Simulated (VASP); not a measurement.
**Ca2GePd2: single point with PBE**

The system is Ca2GePd2.

```
CELL_PARAMETERS angstrom
6.48755 0.12195 0.71155
-1.05230 6.29836 0.77484
-0.30798 0.15294 6.01087
ATOMIC_POSITIONS crystal
Pd 0.43737 0.70211 0.39864
Pd 0.82325 0.96002 0.68042
Pd 0.39589 0.42173 0.08315
Pd 0.07703 0.28418 0.83005
Ge 0.82021 0.67223 0.14249
Ge 0.76954 0.57462 0.57278
Ca 0.46334 0.21604 0.58042
Ca 0.20098 0.74951 0.81820
Ca 0.13283 0.00949 0.27128
Ca 0.67970 0.09431 0.11573
```

```yaml
Program: VASP 6.6.1
Task: single point
Functional: PBE
Potentials_or_basis: VASP PAW PBE potentials, release 64 (Pd, Ge_d, Ca_sv)
Cutoff: 520 eV
k_mesh: 3 × 3 × 3
Occupations: fermi-dirac, width 0.1 eV
Spin: no spin polarisation
Dipole_correction: no
Further_INCAR_settings: ALGO = Normal; EDIFF = 1e-07; NBANDS = 65
```

- Pressure: -2.1 GPa
- Largest force: 1.429 eV/Å
- Band gap on the k mesh: zero (bands 54 and 55 overlap by 0.11 eV)

Forces on the atoms (eV/Å):
```
Pd   0.492  0.289 -0.182
Pd  -0.190 -0.487 -0.245
Pd   0.596 -0.067  0.130
Pd  -0.028 -0.264 -0.120
Ge  -0.751 -1.122 -0.468
Ge   0.438  0.819  0.709
Ca  -0.200  0.709  0.486
Ca  -0.035 -0.716  0.099
Ca  -0.370  0.190 -0.028
Ca   0.048  0.647 -0.381
```

Stress tensor (GPa, compression positive):
```
-1.71  1.34 -0.20
 1.34 -3.27  0.12
-0.20  0.12 -1.20
```

Levels at points of the mesh, in eV from the Fermi level:
```csv
k point,band 52,band 53,band 54,band 55,band 56,band 57
"(0.00, 0.00, 0.00)",-0.90,-0.69,-0.13,0.05,0.62,0.77
```

Wall time 4.8 min on 1 thread of Intel(R) Xeon(R) Platinum 8488C (Sapphire Rapids), with other jobs on the host, peak memory 0.44 GiB.
